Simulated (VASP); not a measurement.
# NaH in VASP: a series of runs

The runs below take NaH through single point, relaxation of cell and atoms, with LDA, PBE.

Program: VASP 6.6.1. These are calculated values, not measurements. Logs are shortened: lines on timing, memory, paths and dates and some standing lists are left out, and cuts for length are marked.

**1. The cell of the first run**

It takes space group Fm-3m (No. 225, cubic). Conventional cell: a = 4.880 Å, b = 4.880 Å, c = 4.880 Å, α = 90.00°, β = 90.00°, γ = 90.00°. Na (site symmetry m-3m) has 6 H at 2.44 Å within 3.2 Å. H (site symmetry m-3m) has 6 Na at 2.44 Å within 3.2 Å.

**2. Single point, LDA**

File INCAR:

```
PREC     = Accurate       # precision mode
ENCUT    = 500            # plane-wave cutoff, eV
EDIFF    = 1E-6           # SCF threshold, eV
ISMEAR   = 0              # smearing method
SIGMA    = 0.1            # smearing width, eV
LREAL    = False          # projectors in reciprocal space
LASPH    = True           # aspherical terms in the spheres
NELM     = 120            # most SCF steps
ALGO     = Normal         # electronic algorithm
ISIF     = 2              # what is computed and relaxed
LWAVE    = False          # write WAVECAR
LCHARG   = False          # write CHGCAR
GGA      = CA             # functional
NBANDS   = 11             # bands
GGA_COMPAT= False
```

File KPOINTS:

```
regular mesh
0
Gamma
  9 9 9
```

File POSCAR:

```
NaH
1.0
    3.4506810900      0.0000000000      0.0000000000
    1.7253405450      2.9883774843      0.0000000000
    1.7253405450      0.9961258281      2.8174693119
Na H
1 1
Direct
    0.0000000000      0.0000000000      0.0000000000
    0.5000000000      0.5000000000      0.5000000000
```

Potentials or basis: VASP PAW LDA potentials, release 64 (Na_pv, H).

Run with:

```bash
cat potpaw_LDA.64/Na_pv/POTCAR potpaw_LDA.64/H/POTCAR > POTCAR
mpirun -np 1 vasp_std > vasp.out
```

OUTCAR:

```text
PREC = Accurate
   ENCUT = 500
   EDIFF = 1E-6
   ISMEAR = 0
   LREAL = False
   LASPH = True
   NELM = 120
   ISIF = 2
   GGA = CA

 ion  position               nearest neighbor table
   1  0.000  0.000  0.000-
   2  0.500  0.500  0.500-

  LATTYP: Found a face centered cubic cell.
 ALAT       =     4.8799999969

  Lattice vectors:

 A1 = (   3.4506810900,   0.0000000000,   0.0000000000)
 A2 = (   1.7253405450,   2.9883774843,   0.0000000000)
 A3 = (   1.7253405450,   0.9961258281,   2.8174693119)

Analysis of symmetry for initial positions (statically):
=====================================================================
 Subroutine PRICEL returns:
 Original cell was already a primitive cell.

 Routine SETGRP: Setting up the symmetry group for a
 face centered cubic supercell.

 Subroutine GETGRP returns: Found 48 space group operations
 (whereof 48 operations were pure point group operations)
 out of a pool of 48 trial point group operations.

The static configuration has the point symmetry O_h .

Analysis of symmetry for dynamics (positions and initial velocities):
=====================================================================
 Subroutine PRICEL returns:
 Original cell was already a primitive cell.

 Routine SETGRP: Setting up the symmetry group for a
 face centered cubic supercell.

 Subroutine GETGRP returns: Found 48 space group operations
 (whereof 48 operations were pure point group operations)
 out of a pool of 48 trial point group operations.

The dynamic configuration has the point symmetry O_h .

 Subroutine INISYM returns: Found 48 space group operations
 (whereof 48 operations are pure point group operations),
 and found     1 'primitive' translations

----------------------------------------------------------------------------------------

                                     Primitive cell

  volume of cell :      29.0536

  direct lattice vectors                    reciprocal lattice vectors
     3.450681090  0.000000000  0.000000000     0.289797861 -0.167314873 -0.118309481
     1.725340545  2.988377484  0.000000000     0.000000000  0.334629746 -0.118309481
     1.725340545  0.996125828  2.817469312     0.000000000  0.000000000  0.354928444

  length of vectors
     3.450681090  3.450681090  3.450681090     0.354928444  0.354928444  0.354928444

  position of ions in fractional coordinates (direct lattice)
     0.000000000  0.000000000  0.000000000
     0.500000000  0.500000000  0.500000000

  ion indices of the primitive-cell ions
   primitive index   ion index
                 1           1
                 2           2

----------------------------------------------------------------------------------------

 KPOINTS: regular mesh

Automatic generation of k-mesh.
 Grid dimensions read from file:
 generate k-points for:    9    9    9

 Generating k-lattice:

  Cartesian coordinates                     Fractional coordinates (reciprocal lattice)
     0.032199762 -0.018590541 -0.013145498     0.111111111  0.000000000  0.000000000
     0.000000000  0.037181083 -0.013145498     0.000000000  0.111111111  0.000000000
     0.000000000  0.000000000  0.039436494     0.000000000  0.000000000  0.111111111

  Length of vectors
     0.039436494  0.039436494  0.039436494

  Shift w.r.t. Gamma in fractional coordinates (k-lattice)
     0.000000000  0.000000000  0.000000000

 Subroutine IBZKPT returns following result:
 ===========================================

 Found     35 irreducible k-points:

 Following reciprocal coordinates:
            Coordinates               Weight
  0.000000  0.000000  0.000000      1.000000
  0.111111 -0.000000  0.000000      8.000000
  0.222222  0.000000  0.000000      8.000000
  0.333333  0.000000  0.000000      8.000000
  0.444444  0.000000  0.000000      8.000000
  0.111111  0.111111  0.000000      6.000000
[... 16 lines left out ...]
 -0.333333  0.333333 -0.000000     12.000000
  0.444444  0.444444  0.000000      6.000000
 [... further k-points ...]
   k-points           NKPTS =     35   k-points in BZ     NKDIM =     35   number of bands    NBANDS=     11
   number of dos      NEDOS =    301   number of ions     NIONS =      2
   total plane-waves  NPLWV =  21952
   dimension x,y,z NGX =    28 NGY =   28 NGZ =   28
   dimension x,y,z NGXF=    56 NGYF=   56 NGZF=   56
   ions per type =               1   1
   NGX,Y,Z   is equivalent  to a cutoff of  13.49, 13.49, 13.49 a.u.
   NGXF,Y,Z  is equivalent  to a cutoff of  26.98, 26.98, 26.98 a.u.
 SYSTEM =  unknown system
   PREC   = accura    normal or accurate (medium, high low for compatibility)
   ISTART =      0    job   : 0-new  1-cont  2-samecut
   ICHARG =      2    charge: 1-file 2-atom 10-const
   ISPIN  =      1    spin polarized calculation?
   LNONCOLLINEAR =      F non collinear calculations
   LSORBIT =      F    spin-orbit coupling
   LASPH  =      T    aspherical Exc in radial PAW
   ENCUT  =  500.0 eV  36.75 Ry    6.06 a.u.   6.29  6.29  6.29*2*pi/ulx,y,z
   NELM   =    120;   NELMIN=  2; NELMDL= -5     # of ELM steps
   EDIFF  = 0.1E-05   stopping-criterion for ELM
   LREAL  =      F    real-space projection
   EDIFFG = 0.1E-04   stopping-criterion for IOM
   NSW    =      0    number of steps for IOM
   IBRION =     -1    ionic relax: 0-MD 1-quasi-New 2-CG
   NFREE  =      0    steps in history (QN), initial steepest desc. (CG)
   ISIF   =      2    stress and relaxation
   ISYM   =      2    0-nonsym 1-usesym 2-fastsym
   POTIM  = 0.5000    time-step for ionic-motion
   TEBEG  =    0.0;   TEEND  =   0.0 temperature during run
   PSTRESS=    0.0 pullay stress
   NELECT =       8.0000    total number of electrons
   NUPDOWN=      -1.0000    fix difference up-down
   EMIN   =  10.00;   EMAX   =-10.00  energy-range for DOS
   EFERMI =   0.00;   METHOD = LEGACY
   ISMEAR =     0;   SIGMA  =   0.10  broadening in eV -4-tet -1-fermi 0-gaus
   EFERMI_NEDOS =   21; number of points for ismear=-14 and -15
   IALGO  =     38    algorithm
   IMIX   =      4    mixing-type and parameters
     AMIX     =   0.40;   BMIX     =  1.00
     AMIX_MAG =   1.60;   BMIX_MAG =  1.00
  volume/ion in A,a.u.               =      14.53        98.03
  Fermi-wavevector in a.u.,A,eV,Ry     =   1.065054  2.012660 15.433636  1.134340
  Thomas-Fermi vector in A             =   2.200593
   LORBIT       =      0    0 simple, 1 ext, 2 COOP (PROOUT), +10 PAW based schemes
   GGA     = CA    functional components
   LHFCALC =     F    Hartree Fock is set to
   AEXX    =    0.0000 exact exchange contribution
   IVDW    =     0    specifies the selected vdW correction
   LEPSILON=     F    determine dielectric tensor
   LRPA    =     F    only Hartree local field effects (RPA)
 non-spin polarized calculation
 Gauss-broadening in eV      SIGMA  =   0.10
  energy-cutoff  :      500.00
  volume of cell :       29.05
 maximum number of plane-waves:       751
 NGX is ok and might be reduce to    28

 number of electron       7.9999996 magnetization

 Free energy of the ion-electron system (eV)
  ---------------------------------------------------
  ext. energy  EPLUGINS =         0.00000000
  ---------------------------------------------------
  free energy    TOTEN  =        -5.37941774 eV

  energy without entropy =       -5.37941774  energy(sigma->0) =       -5.37941774

 E-fermi :  -0.8307     XC(G=0):  -8.1305

 val. band max:       -1.3752955346   @ k =  -0.3333   0.4444   0.1111
 cond. band min:       2.2932818438   @ k =  -0.4444   0.1111  -0.0000
 fundamental gap:      3.6685773784
 Fermi energy:        -0.8306560069

 k-point     1 :       0.0000    0.0000    0.0000
  band No.  band energies     occupation
      1     -23.5317      2.00000
      2     -23.5317      2.00000
      3     -23.5317      2.00000
      4      -5.0123      2.00000
      5       8.8222      0.00000
      6      13.6707      0.00000
      7      13.6707      0.00000
      8      13.6707      0.00000
      9      14.5795      0.00000
     10      14.5795      0.00000
     11      14.5795      0.00000

 k-point     2 :       0.1111   -0.0000    0.0000
  band No.  band energies     occupation
      1     -23.5422      2.00000
      2     -23.5330      2.00000
      3     -23.5330      2.00000
      4      -4.8007      2.00000
      5       8.1146      0.00000
      6      11.4051      0.00000
      7      13.0023      0.00000
      8      13.0023      0.00000
      9      15.4305      0.00000
     10      15.4305      0.00000
     11      15.5770      0.00000

 k-point     3 :       0.2222    0.0000    0.0000
  band No.  band energies     occupation
      1     -23.5686      2.00000
      2     -23.5362      2.00000
      3     -23.5362      2.00000
      4      -4.1890      2.00000
      5       6.1435      0.00000
      6       9.9809      0.00000
      7      12.2937      0.00000
      8      12.2937      0.00000
      9      15.6346      0.00000
     10      15.6346      0.00000
     11      16.6094      0.00000

 k-point     4 :       0.3333    0.0000    0.0000
  band No.  band energies     occupation
      1     -23.5983      2.00000
      2     -23.5399      2.00000
      3     -23.5399      2.00000
      4      -3.2716      2.00000
      5       3.9195      0.00000
      6       9.3594      0.00000
      7      11.8335      0.00000
      8      11.8335      0.00000
      9      14.8481      0.00000
     10      14.8481      0.00000
     11      17.0230      0.00000

 k-point     5 :       0.4444    0.0000    0.0000
  band No.  band energies     occupation
      1     -23.6175      2.00000
      2     -23.5422      2.00000
      3     -23.5422      2.00000
      4      -2.3728      2.00000
      5       2.3130      0.00000
      6       9.1049      0.00000
      7      11.6129      0.00000
      8      11.6129      0.00000
      9      14.3661      0.00000
     10      14.3661      0.00000
     11      16.8593      0.00000
[... 211 lines left out ...]
 k-point    21 :       0.4444    0.3333    0.0000
  band No.  band energies     occupation
      1     -23.6019      2.00000
      2     -23.5616      2.00000
      3     -23.5572      2.00000
      4      -2.0945      2.00000
      5       3.7541      0.00000
      6       6.9976      0.00000
      7       9.2035      0.00000
      8       9.7852      0.00000
      9      11.8708      0.00000
     10      19.6643      0.00000
     11      20.7953      0.00000

 k-point    22 :      -0.4444    0.3333   -0.0000
  band No.  band energies     occupation
      1     -23.6008      2.00000
      2     -23.5746      2.00000
      3     -23.5560      2.00000
      4      -1.5496      2.00000
      5       3.4480      0.00000
      6       5.2086      0.00000
      7       9.3666      0.00000
      8       9.8764      0.00000
      9      14.2170      0.00000
     10      19.4754      0.00000
     11      19.9177      0.00000

 k-point    23 :      -0.3333    0.3333   -0.0000
  band No.  band energies     occupation
      1     -23.5900      2.00000
      2     -23.5875      2.00000
      3     -23.5512      2.00000
      4      -1.5886      2.00000
      5       3.9619      0.00000
      6       4.1539      0.00000
      7       9.8903      0.00000
      8      10.4310      0.00000
      9      16.3702      0.00000
     10      19.1792      0.00000
     11      19.4881      0.00000

 k-point    24 :       0.4444    0.4444    0.0000
  band No.  band energies     occupation
      1     -23.6088      2.00000
      2     -23.5611      2.00000
      3     -23.5611      2.00000
      4      -1.6886      2.00000
      5       3.1690      0.00000
      6       8.3363      0.00000
      7       8.9024      0.00000
      8       8.9024      0.00000
      9       9.9677      0.00000
     10      21.2923      0.00000
     11      22.9595      0.00000

 [... further k-points ...]

------------------------ aborting loop because EDIFF is reached ----------------------------------------

  FORCE on cell =-STRESS in cart. coord.  units (eV):
  Direction    XX          YY          ZZ          XY          YZ          ZX
  --------------------------------------------------------------------------------------
  -------------------------------------------------------------------------------------
  Total       -0.4909353     -0.4909353     -0.4909353      0.0000000     -0.0000000      0.0000000
  in kB      -27.0729353    -27.0729353    -27.0729353      0.0000000     -0.0000000      0.0000000
  external PRESSURE =     -27.0729353 kB  Pullay stress =       0.0000000 kB

 VOLUME and BASIS-vectors are now :
 -----------------------------------------------------------------------------
  energy-cutoff  :      500.00
  volume of cell :       29.05
      direct lattice vectors                 reciprocal lattice vectors
     3.450681090  0.000000000  0.000000000     0.289797861 -0.167314873 -0.118309481
     1.725340545  2.988377484  0.000000000     0.000000000  0.334629746 -0.118309481
     1.725340545  0.996125828  2.817469312     0.000000000  0.000000000  0.354928444

 POSITION                                       TOTAL-FORCE (eV/Angst)
 -----------------------------------------------------------------------------------
      0.00000      0.00000      0.00000        -0.000000      0.000000      0.000000
      3.45068      1.99225      1.40873         0.000000     -0.000000      0.000000
 -----------------------------------------------------------------------------------
    total drift:                                0.000000     -0.000000     -0.000000

  FREE ENERGIE OF THE ION-ELECTRON SYSTEM (eV)
  ---------------------------------------------------
  free  energy   TOTEN  =        -5.3794177437 eV

  energy  without entropy=       -5.3794177437  energy(sigma->0) =       -5.37941774
```

Wall time 7.7 s (1 thread of AMD EPYC 7R13 (Zen 3), shared host); peak memory 0.1 GiB.

What came out:

- Free energy: -5.3794 eV
- Pressure: -2.7 GPa
- Band gap on the k mesh: 3.67 eV (least direct gap 4.41 eV)

Levels at points of the mesh, in eV from the valence-band top:
| k point | band 1 | band 2 | band 3 | band 4 | band 5 | band 6 | band 7 | band 8 | band 9 |
| --- | --- | --- | --- | --- | --- | --- | --- | --- | --- |
| (0.00, 0.00, 0.00) | -22.16 | -22.16 | -22.16 | -3.64 | 10.20 | 15.05 | 15.05 | 15.05 | 15.95 |

Caveat: an odd mesh through Γ misses points on the zone boundary, where band edges can lie.

**3. Relaxation of cell and atoms, PBE (14.82 Å³/atom)**

This run uses another cell than the first one, of 14.82 Å³/atom.

File POSCAR:

```
NaH
1.0
    0.0000000000      2.4561594113      2.4561594113
    2.4561594113      0.0000000000      2.4561594113
    2.4561594113      2.4561594113      0.0000000000
Na H
1 1
Direct
    0.0000000000      0.0000000000      0.0000000000
    0.5000000000      0.5000000000      0.5000000000
```

File INCAR.step1:

```
SYSTEM = NaH
GGA      = PE             ! functional
ISMEAR   = 0              ! smearing method
SIGMA    = 0.03           ! smearing width, eV
LWAVE    = .False.        ! write WAVECAR
LCHARG   = .False.        ! write CHGCAR
NSW      = 80             ! ionic steps
PREC     = Accurate       ! precision mode
LASPH    = .True.         ! aspherical terms in the spheres
LREAL    = .False.        ! projectors in reciprocal space
ALGO     = Normal         ! electronic algorithm
EDIFF    = 1E-7           ! SCF threshold, eV
NELM     = 120            ! most SCF steps
GGA_COMPAT= .False.      
IBRION   = 2              ! ionic algorithm
ISIF     = 3              ! what is computed and relaxed
EDIFFG   = -0.002         ! ionic threshold
NELMIN   = 4            
ENCUT    = 690            ! plane-wave cutoff, eV
EFERMI   = MIDGAP       
POTIM    = 0.5            ! step
```

File INCAR.step4:

```
SYSTEM = NaH
GGA      = PE             ! functional
ISMEAR   = 0              ! smearing method
SIGMA    = 0.03           ! smearing width, eV
LWAVE    = .False.        ! write WAVECAR
LCHARG   = .False.        ! write CHGCAR
PREC     = Accurate       ! precision mode
LASPH    = .True.         ! aspherical terms in the spheres
LREAL    = .False.        ! projectors in reciprocal space
ALGO     = Normal         ! electronic algorithm
EDIFF    = 1E-7           ! SCF threshold, eV
NELM     = 120            ! most SCF steps
GGA_COMPAT= .False.      
ISIF     = 2              ! what is computed and relaxed
ENCUT    = 690            ! plane-wave cutoff, eV
EFERMI   = MIDGAP
```

File KPOINTS:

```
Automatic mesh
0
Gamma
  10 10 10
  0 0 0
```

Potentials or basis: VASP PAW PBE potentials, release 64 (Na_pv, H).

Run with:

```bash
cat potpaw_PBE.64/Na_pv/POTCAR potpaw_PBE.64/H/POTCAR > POTCAR
cp INCAR.step1 INCAR
cp POSCAR.step1 POSCAR
mpirun -np 1 vasp_std > vasp.out
cp CONTCAR POSCAR
mpirun -np 1 vasp_std > vasp.out
cp CONTCAR POSCAR
mpirun -np 1 vasp_std > vasp.out
cp CONTCAR POSCAR
cp INCAR.step4 INCAR
mpirun -np 1 vasp_std > vasp.out
```

Wall time 67 s (1 thread of AMD EPYC 9R14 (Zen 4), shared host); peak memory 0.13 GiB.

It converged, with:

```
Free energy                           : -5.0879 eV
Relaxed volume                        : 14.11 Å³/atom
Relaxed cell                          : a = 3.417 Å, b = 3.417 Å, c = 3.417 Å, α = 60.00°, β = 60.00°, γ = 60.00°
Space group after relaxing (to 0.1 Å) : Fm-3m (No. 225)
Energy gained by relaxing             : 2.3 meV/atom
Ionic steps                           : 6
Pressure after relaxing               : 0.0 GPa
Band gap on the k mesh                : 3.78 eV (least direct gap 4.62 eV)
```

The path:
```csv
step,energy change (eV),largest force (eV/Å),pressure (GPa),volume (Å³)
1,0.0000,0.0000,-1.04,29.63
2,-0.0023,0.0000,-0.76,29.23
3,-0.0047,0.0000,-0.13,28.38
4,-0.0048,0.0000,0.01,28.22
5,-0.0046,0.0000,0.00,28.22
6,-0.0046,0.0000,0.00,28.22
```

Final structure:
```
Na H
1.0
     0.00000    2.41635    2.41635
     2.41635    0.00000    2.41635
     2.41635    2.41635    0.00000
Na H
1 1
Direct
  0.00000 0.00000 0.00000
  0.50000 0.50000 0.50000
```

Levels at points of the mesh, in eV from the valence-band top:
| k point | band 1 | band 2 | band 3 | band 4 | band 5 | band 6 | band 7 | band 8 |
| --- | --- | --- | --- | --- | --- | --- | --- | --- |
| (0.00, 0.00, 0.00) | -22.08 | -22.08 | -22.08 | -3.60 | 10.43 | 15.62 | 15.62 | 15.62 |
| (0.50, 0.00, 0.00) | -22.18 | -22.10 | -22.10 | -0.84 | 3.78 | 10.80 | 13.40 | 13.40 |
| (0.50, 0.50, 0.00) | -22.17 | -22.12 | -22.12 | -0.16 | 4.66 | 10.05 | 10.69 | 10.69 |

**4. Single point, PBE**

File INCAR:

```
SYSTEM = NaH
PREC = Accurate ; ENCUT = 520
EDIFF = 1E-7 ; ISMEAR = 1
SIGMA = 0.05 ; LREAL = .False.
LASPH = .True. ; NELM = 100
ALGO = Normal ; ISIF = 2
LWAVE = .False. ; LCHARG = .False.
GGA = PE ; NBANDS = 11
```

File KPOINTS:

```
Automatic mesh
0
Gamma
  13 13 13
  0 0 0
```

File POSCAR:

```
NaH
1.0
    0.0000000000      2.4400000000      2.4400000000
    2.4400000000      0.0000000000      2.4400000000
    2.4400000000      2.4400000000      0.0000000000
Na H
1 1
Direct
   -0.0125970000      0.0013660000      0.0060060000
    0.5005580000      0.4984190000      0.5048660000
```

Run with:

```bash
cat potpaw_PBE.64/Na_pv/POTCAR potpaw_PBE.64/H/POTCAR > POTCAR
mpirun -np 1 vasp_std > vasp.out
```

It took 5.8 min on 1 thread of Oxide Virtual Turin-like, shared host; peak memory 0.38 GiB.

The run converged. Its results:

* Free energy: -5.0854 eV
* Pressure: -0.7 GPa
* Largest force: 0.031 eV/Å
* Band gap on the k mesh: 3.86 eV (least direct gap 4.62 eV)

Forces in eV/Å, atoms in the order of the input:
```
Na  -0.008  0.023  0.019
H    0.008 -0.023 -0.019
```

Levels at points of the mesh, in eV from the valence-band top:
| k point | band 2 | band 3 | band 4 | band 5 | band 6 | band 7 |
| --- | --- | --- | --- | --- | --- | --- |
| (0.00, 0.00, 0.00) | -22.12 | -22.12 | -3.50 | 10.20 | 15.41 | 15.42 |

(Part 1 of 2 ends here.)
